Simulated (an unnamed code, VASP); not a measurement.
# Two plane-wave programs on Sc2Al

The input INCAR:

```
SYSTEM = Sc2Al
ALGO = Fast ; EDIFF = 1E-6
ENCUT = 520 ; GGA = PS
ISIF = 2 ; ISMEAR = 0
LASPH = .TRUE. ; LCHARG = .TRUE.
LELF = .TRUE. ; LREAL = .FALSE.
LVHAR = .TRUE. ; LWAVE = .FALSE.
NBANDS = 34 ; NELM = 80
PREC = Accurate ; SIGMA = 0.15
```

File KPOINTS:

```
k-points
0
G
  12 12 8
  0 0 0
```

Contents of POSCAR:

```
Sc2Al
1.0
    4.8508989717      0.0000000000      0.0000000000
   -2.4254494858      4.3060267842      0.0000000000
    0.0000000000      0.0000000000      6.0854513205
Sc Al
4 2
Direct
    0.0000000000      0.0000000000      0.0000000000
    0.0000000000      0.0000000000      0.5000000000
    0.3333333333      0.6666666667      0.7500000000
    0.6666666667      0.3333333333      0.2500000000
    0.3333333333      0.6666666667      0.2500000000
    0.6666666667      0.3333333333      0.7500000000
```

Input for the unnamed code:

```yaml
crystal:
  lattice:
    - [4.8508989717, 0.0, 0.0]
    - [-2.4254494858, 4.3060267842, 0.0]
    - [0.0, 0.0, 6.0854513205]
  atoms:
    - { symbol: Sc, position: [0.0, 0.0, 0.0] }
    - { symbol: Sc, position: [0.0, 0.0, 0.5] }
    - { symbol: Sc, position: [0.3333333333, 0.6666666667, 0.75] }
    - { symbol: Sc, position: [0.6666666667, 0.3333333333, 0.25] }
    - { symbol: Al, position: [0.3333333333, 0.6666666667, 0.25] }
    - { symbol: Al, position: [0.6666666667, 0.3333333333, 0.75] }
basis:
  ecutwfc: 420
kpoints:
  mp_grid: { grid: [12, 12, 8] }
hamiltonian:
  xc: pbesol
scf:
  occupations: { method: gaussian, width: 0.15 }
output:
  forces: true
  stress: true
  eigenvalues: true
```

Change from the starting cell: strain +0.0250 x Voigt [0, 1, 0, 0, 0, 0], atoms carried along.

Alike in both runs: task single point; functional PBEsol; k mesh 12 × 12 × 8; occupations gaussian, width 0.15 eV; no spin polarisation.

|  | VASP | unnamed code |
| --- | --- | --- |
| version | VASP 6.6.1 | unnamed code |
| potentials or method | VASP PAW PBE potentials, release 64 (Sc_sv, Al) | scalar-relativistic, plane waves, PAW |
| plane-wave cutoff (eV) | 520 | 420 |
| valence electrons in the cell | 50 | 50 |

The unnamed code gave:

```
gap on the k mesh at the Fermi level (eV)                     : none
pressure (GPa)                                                : -1.8
traceless stress, the component that is largest in VASP (GPa) : -1.85
rms of the force components (eV/Å)                            : 0.047
```

Estimate VASP's values.

gap on the k mesh at the Fermi level (eV): none; pressure (GPa): -1.7; traceless stress, the component that is largest in VASP (GPa): -1.84; rms of the force components (eV/Å): 0.047.

VASP's potentials were made for PBE, not for PBEsol. Atom by atom the forces differ by 0.000 eV/Å (rms over components). A gap of «none» marks a metal or a gap that the smearing closes.

Cost of the runs:

- unnamed code: 48 s of wall time on 1 thread of an Arm Neoverse V2, started by `dft run input.yaml --threads 1 --pin off --max-ram 2560MiB --backend cpu --events-out ev --progress --plain --runs-dir out`.

Each time is that of a single run on a shared host, so it is rough. A run may also have computed things that aren't shown. The unnamed code was a development build.
